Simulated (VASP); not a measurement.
# MgO (P6_3mc) in VASP: G0W0 quasiparticle levels with PBE

Aim: the G0W0 quasiparticle levels of MgO with PBE.

Program: VASP 6.6.1. These are calculated values, not measurements. Logs are shortened: lines on timing, memory, paths and dates and some standing lists are left out, and cuts for length are marked.

## Step 1: The cell of the first run

It takes space group P6_3mc (No. 186, hexagonal). The conventional cell has a = 3.288 Å, b = 3.288 Å, c = 5.034 Å, α = 90.00°, β = 90.00°, γ = 120.00°. Mg (site symmetry 3m) has 4 O at 1.97 to 1.99 Å within 2.6 Å. Within 2.6 Å of O (site symmetry 3m) lie 4 Mg at 1.97 to 1.99 Å.

## Step 2: G0W0 quasiparticle levels, PBE

Input file POSCAR:

```
MgO
1.0
    3.2882171868      0.0000000001      0.0000000000
   -1.6441085934      2.8476796169      0.0000000000
    0.0000000000      0.0000000000      5.0343664111
Mg O
2 2
Direct
    0.3333333333      0.6666666667     -0.0098385153
    0.6666666667      0.3333333333      0.4901614847
    0.3333333333      0.6666666667      0.3848385153
    0.6666666667      0.3333333333      0.8848385153
```

Input file INCAR.step1:

```
SYSTEM = MgO
PREC = Accurate
ENCUT = 500
EDIFF = 1E-8
ISMEAR = 0
SIGMA = 0.01
LREAL = .False.
LASPH = .True.
NELM = 80
ALGO = Normal
LWAVE = .True.
LCHARG = .False.
GGA = PE
```

Input file INCAR.step2:

```
SYSTEM = MgO
PREC = Accurate
ENCUT = 500
EDIFF = 1E-8
ISMEAR = 0
SIGMA = 0.01
LREAL = .False.
LASPH = .True.
NELM = 1
ALGO = Exact
LWAVE = .True.
LCHARG = .False.
GGA = PE
NBANDS = 84
LOPTICS = .True.
ISTART = 1
```

Input file INCAR.step3:

```
SYSTEM = MgO
PREC = Accurate
ENCUT = 500
EDIFF = 1E-8
ISMEAR = 0
SIGMA = 0.01
LREAL = .False.
LASPH = .True.
ALGO = EVGW0
LWAVE = .False.
LCHARG = .False.
GGA = PE
NELMGW = 1
NBANDS = 84
ENCUTGW = 80.0
NOMEGA = 96
PRECFOCK = Fast
ISTART = 1
NBANDSGW = 16
OMEGAMAX = 20
```

Input file KPOINTS:

```
Automatic mesh
0
Gamma
  6 6 4
  0 0 0
```

Potentials or basis: VASP PAW PBE potentials, release 64 (Mg_GW, O_GW).

Run with:

```bash
$ cat potpaw_PBE.64/Mg_GW/POTCAR potpaw_PBE.64/O_GW/POTCAR > POTCAR
$ cp INCAR.step1 INCAR
$ mpirun -np 1 vasp_std > vasp.out
$ cp INCAR.step2 INCAR
$ mpirun -np 1 vasp_std > vasp.out
$ cp INCAR.step3 INCAR
$ mpirun -np 1 vasp_std > vasp.out
```

OUTCAR:

```text
SYSTEM = MgO
   PREC = Accurate
   ENCUT = 500
   EDIFF = 1E-8
   ISMEAR = 0
   LREAL = .False.
   LASPH = .True.
   GGA = PE
   NELMGW = 1
   ENCUTGW = 80.0
   PRECFOCK = Fast
   ISTART = 1

 ion  position               nearest neighbor table
   1  0.333  0.667  0.990-   4 1.97   4 1.97   4 1.97   3 1.99
   2  0.667  0.333  0.490-   3 1.97   3 1.97   3 1.97   4 1.99
   3  0.333  0.667  0.385-   2 1.97   2 1.97   2 1.97   1 1.99
   4  0.667  0.333  0.885-   1 1.97   1 1.97   1 1.97   2 1.99

  LATTYP: Found a hexagonal cell.
 ALAT       =     3.2882171868
 C/A-ratio  =     1.5310322053

  Lattice vectors:

 A1 = (   3.2882171868,   0.0000000001,   0.0000000000)
 A2 = (  -1.6441085934,   2.8476796169,   0.0000000000)
 A3 = (   0.0000000000,   0.0000000000,   5.0343664111)

Analysis of symmetry for initial positions (statically):
=====================================================================
 Subroutine PRICEL returns:
 Original cell was already a primitive cell.

 Routine SETGRP: Setting up the symmetry group for a
 hexagonal supercell.

 Subroutine GETGRP returns: Found 12 space group operations
 (whereof  6 operations were pure point group operations)
 out of a pool of 24 trial point group operations.

The static configuration has the point symmetry C_3v.
 The point group associated with its full space group is C_6v.

Analysis of symmetry for dynamics (positions and initial velocities):
=====================================================================
 Subroutine PRICEL returns:
 Original cell was already a primitive cell.

 Routine SETGRP: Setting up the symmetry group for a
 hexagonal supercell.

 Subroutine GETGRP returns: Found 12 space group operations
 (whereof  6 operations were pure point group operations)
 out of a pool of 24 trial point group operations.

The dynamic configuration has the point symmetry C_3v.
 The point group associated with its full space group is C_6v.

 Subroutine INISYM returns: Found 12 space group operations
 (whereof  6 operations are pure point group operations),
 and found     1 'primitive' translations

----------------------------------------------------------------------------------------

                                     Primitive cell

  volume of cell :      47.1407

  direct lattice vectors                    reciprocal lattice vectors
     3.288217187  0.000000000  0.000000000     0.304116165  0.175581550  0.000000000
    -1.644108593  2.847679617  0.000000000    -0.000000000  0.351163099  0.000000000
     0.000000000  0.000000000  5.034366411     0.000000000  0.000000000  0.198634727

  length of vectors
     3.288217187  3.288217187  5.034366411     0.351163099  0.351163099  0.198634727

  position of ions in fractional coordinates (direct lattice)
     0.333333333  0.666666667  0.990161485
     0.666666667  0.333333333  0.490161485
     0.333333333  0.666666667  0.384838515
     0.666666667  0.333333333  0.884838515

  ion indices of the primitive-cell ions
   primitive index   ion index
                 1           1
                 2           2
                 3           3
                 4           4

----------------------------------------------------------------------------------------

 KPOINTS: Automatic mesh

Automatic generation of k-mesh.
 Grid dimensions read from file:
 generate k-points for:    6    6    4

 Generating k-lattice:

  Cartesian coordinates                     Fractional coordinates (reciprocal lattice)
     0.050686027  0.029263592  0.000000000     0.166666667 -0.000000000  0.000000000
    -0.000000000  0.058527183  0.000000000     0.000000000  0.166666667  0.000000000
     0.000000000  0.000000000  0.049658682     0.000000000  0.000000000  0.250000000

  Length of vectors
     0.058527183  0.058527183  0.049658682

  Shift w.r.t. Gamma in fractional coordinates (k-lattice)
     0.000000000  0.000000000  0.000000000

 Subroutine IBZKPT returns following result:
 ===========================================

 Found     21 irreducible k-points:

 Following reciprocal coordinates:
            Coordinates               Weight
  0.000000  0.000000  0.000000      1.000000
  0.166667  0.000000  0.000000      6.000000
  0.333333  0.000000  0.000000      6.000000
  0.500000  0.000000  0.000000      3.000000
  0.166667  0.166667  0.000000      6.000000
  0.333333  0.166667  0.000000     12.000000
[... 13 lines left out ...]
  0.333333  0.166667  0.500000     12.000000
  0.333333  0.333333  0.500000      2.000000
   k-points           NKPTS =     21   k-points in BZ     NKDIM =    144   number of bands    NBANDS=     84
   number of dos      NEDOS =    301   number of ions     NIONS =      4
   total plane-waves  NPLWV =  23040
   dimension x,y,z NGX =    24 NGY =   24 NGZ =   40
   dimension x,y,z NGXF=    48 NGYF=   48 NGZF=   80
   ions per type =               2   2
   NGX,Y,Z   is equivalent  to a cutoff of  12.13, 12.13, 13.21 a.u.
   NGXF,Y,Z  is equivalent  to a cutoff of  24.27, 24.27, 26.42 a.u.
 SYSTEM =  MgO
   PREC   = accura    normal or accurate (medium, high low for compatibility)
   ISTART =      1    job   : 0-new  1-cont  2-samecut
   ICHARG =      0    charge: 1-file 2-atom 10-const
   ISPIN  =      1    spin polarized calculation?
   LNONCOLLINEAR =      F non collinear calculations
   LSORBIT =      F    spin-orbit coupling
   LASPH  =      T    aspherical Exc in radial PAW
   ENCUT  =  500.0 eV  36.75 Ry    6.06 a.u.   6.00  6.00  9.18*2*pi/ulx,y,z
   NELM   =     60;   NELMIN=  2; NELMDL=  0     # of ELM steps
   EDIFF  = 0.1E-07   stopping-criterion for ELM
   LREAL  =      F    real-space projection
   EDIFFG = 0.1E-06   stopping-criterion for IOM
   NSW    =      0    number of steps for IOM
   IBRION =     -1    ionic relax: 0-MD 1-quasi-New 2-CG
   NFREE  =      0    steps in history (QN), initial steepest desc. (CG)
   ISIF   =      0    stress and relaxation
   ISYM   =      3    0-nonsym 1-usesym 2-fastsym
   POTIM  = 0.5000    time-step for ionic-motion
   TEBEG  =    0.0;   TEEND  =   0.0 temperature during run
   PSTRESS=    0.0 pullay stress
   NELECT =      16.0000    total number of electrons
   NUPDOWN=      -1.0000    fix difference up-down
   EMIN   =  10.00;   EMAX   =-10.00  energy-range for DOS
   EFERMI =   0.00;   METHOD = LEGACY
   ISMEAR =     0;   SIGMA  =   0.01  broadening in eV -4-tet -1-fermi 0-gaus
   EFERMI_NEDOS =   21; number of points for ismear=-14 and -15
   IALGO  =     38    algorithm
   IMIX   =      4    mixing-type and parameters
     AMIX     =   0.40;   BMIX     =  1.00
     AMIX_MAG =   1.60;   BMIX_MAG =  1.00
  volume/ion in A,a.u.               =      11.79        79.53
  Fermi-wavevector in a.u.,A,eV,Ry     =   1.141956  2.157984 17.742859  1.304063
  Thomas-Fermi vector in A             =   2.278655
   LORBIT       =      0    0 simple, 1 ext, 2 COOP (PROOUT), +10 PAW based schemes
   GGA     = PE    functional components
   LHFCALC =     T    Hartree Fock is set to
   PRECFOCK=fast      Normal, Fast or Accurate (Low or Medium for compatibility)
   ENCUT4O =  -1.0   cutoff for four orbital integrals eV
   NKREDX  =     1    reduce k-point grid by
   NKREDY  =     1    reduce k-point grid by
   NKREDZ  =     1    reduce k-point grid by
   AEXX    =    1.0000 exact exchange contribution
   HFSCREEN=    0.0000 screening length (either q_TF or 0.3 A-1)
   HFSCREENC=   0.0000 screening length for correlation (either q_TF or 0.3 A-1)
   ENCUTFOCK=  -1.0 apply spherical cutoff to Coloumb kernel
   IVDW    =     0    specifies the selected vdW correction
   LEPSILON=     F    determine dielectric tensor
   LRPA    =     F    only Hartree local field effects (RPA)
   LRPAFORCE           =     F    calculate RPA forces
   ENCUTGW             =  80.0    cutoff for response function in eV
   ENCUTGWSOFT         =  64.0    soft cutoff for Coulomb kernel in GW response function in eV
   ENCUTLF             =  -1.0    cutoff for local field effects
   NELMGW              =     1    number of iterations in solving QP/BSE equation
   NELMHF              =     1    number of iterations in the inner HF iteration
   NKREDLFX            =     1    NKREDLFY  =   1   NKREDLFZ  =   1
 non-spin polarized calculation
 Gauss-broadening in eV      SIGMA  =   0.01
  energy-cutoff  :      500.00
  volume of cell :       47.14
 maximum number of plane-waves:      1227
 NGX is ok and might be reduce to    24
   NGX = 11   NGY = 11   NGZ = 19
 maximum number of plane-waves:        85
 NGX is ok and might be reduce to    10

 QP shifts <psi_nk| G(iteration)W_0 |psi_nk>: iteration 1
 for sc-GW calculations column KS-energies equals QP-energies in previous step
 and V_xc(KS)=  KS-energies - (<T + V_ion + V_H > + <T+V_H+V_ion>^1  + <V_x>^1)

 k-point   1 :       0.0000    0.0000    0.0000
  band No.  KS-energies  QP-energies   sigma(KS)   V_xc(KS)     V^pw_x(r,r')   Z            occupation Imag(sigma)

      1     -15.1263     -17.3607     -21.6170     -18.5648     -30.2474       0.7320       2.0000       1.0993
      2     -14.3397     -16.4056     -22.5933     -19.6047     -31.1583       0.6913       2.0000       0.8981
      3      -2.1567      -3.7630     -16.8721     -14.6880     -21.1042       0.7354       2.0000       0.1033
      4       0.4156      -0.7926     -20.1568     -18.5633     -24.4366       0.7582       2.0000       0.0657
      5       0.4156      -0.7926     -20.1568     -18.5633     -24.4366       0.7582       2.0000       0.0657
      6       0.7285      -0.3943     -20.4059     -18.9347     -24.6212       0.7631       2.0000       0.0623
[... 8 lines left out ...]
     15      17.6994      19.1784      -7.0557      -8.8907      -2.8148       0.8060       0.0000      -0.1481
     16      17.6994      19.1784      -7.0557      -8.8907      -2.8148       0.8060       0.0000      -0.1481

 k-point   2 :       0.1667    0.0000    0.0000
  band No.  KS-energies  QP-energies   sigma(KS)   V_xc(KS)     V^pw_x(r,r')   Z            occupation Imag(sigma)

      1     -14.9912     -17.1795     -21.7681     -18.7342     -30.3942       0.7213       2.0000       1.0649
      2     -14.2943     -16.3619     -22.6573     -19.6685     -31.2146       0.6918       2.0000       0.8888
      3      -1.8886      -3.4688     -17.1181     -14.9785     -21.3296       0.7385       2.0000       0.0980
      4      -0.2777      -1.6013     -18.7949     -17.0497     -22.8638       0.7584       2.0000       0.0704
      5       0.0723      -1.1845     -19.3430     -17.6893     -23.4590       0.7600       2.0000       0.0670
      6       0.2526      -0.9928     -19.9160     -18.2727     -24.1836       0.7579       2.0000       0.0669
[... 8 lines left out ...]
     15      16.7660      18.2411      -7.1390      -8.9633      -2.9296       0.8086       0.0000      -0.1546
     16      17.0962      18.3871      -6.7983      -8.3925      -2.5832       0.8097       0.0000      -0.1695
[... 348 lines left out ...]
      5      -0.3111      -1.6802     -18.9384     -17.1277     -23.1251       0.7561       2.0000       0.0727
      6      -0.3111      -1.6802     -18.9384     -17.1277     -23.1251       0.7561       2.0000       0.0727
[... 8 lines left out ...]
     15      16.5972      17.8039      -7.1243      -8.6254      -2.8549       0.8039       0.0000      -0.1893
     16      16.5972      17.8039      -7.1243      -8.6254      -2.8549       0.8039       0.0000      -0.1893

 k-point  21 :       0.3333    0.3333    0.5000
  band No.  KS-energies  QP-energies   sigma(KS)   V_xc(KS)     V^pw_x(r,r')   Z            occupation Imag(sigma)

      1     -14.3000     -16.3829     -22.6799     -19.6803     -31.2312       0.6944       2.0000       0.8858
      2     -14.3000     -16.3829     -22.6799     -19.6803     -31.2312       0.6944       2.0000       0.8858
      3      -1.4661      -2.9592     -17.8085     -15.8005     -22.0578       0.7435       2.0000       0.0906
      4      -1.4661      -2.9592     -17.8085     -15.8005     -22.0578       0.7435       2.0000       0.0906
      5      -0.9719      -2.4706     -17.9351     -15.9432     -22.0561       0.7524       2.0000       0.0801
      6      -0.9719      -2.4706     -17.9351     -15.9432     -22.0561       0.7524       2.0000       0.0801
[... 8 lines left out ...]
     15      17.0425      18.1160      -6.7818      -8.1153      -2.5061       0.8051       0.0000      -0.2092
     16      17.0425      18.1160      -6.7818      -8.1153      -2.5061       0.8051       0.0000      -0.2092
```

Run time: 18 min. Hardware: 1 thread of Intel Xeon 8259CL, shared host; peak memory 0.81 GiB.

What came out:

```yaml
Quasiparticle_gap: 5.47 eV
Least_direct_quasiparticle_gap: 5.47 eV
Band_gap_of_the_starting_levels_on_the_mesh: 3.54 eV
Least_direct_gap_of_the_starting_levels_on_the_mesh: 3.54 eV
```

Caveat: the k points lie up to 0.37 Å⁻¹ apart; bands, screening cutoff and mesh are small and nothing is extrapolated, so the quasiparticle values aren't converged; the structure was generated, so it needn't be the stable form of MgO.
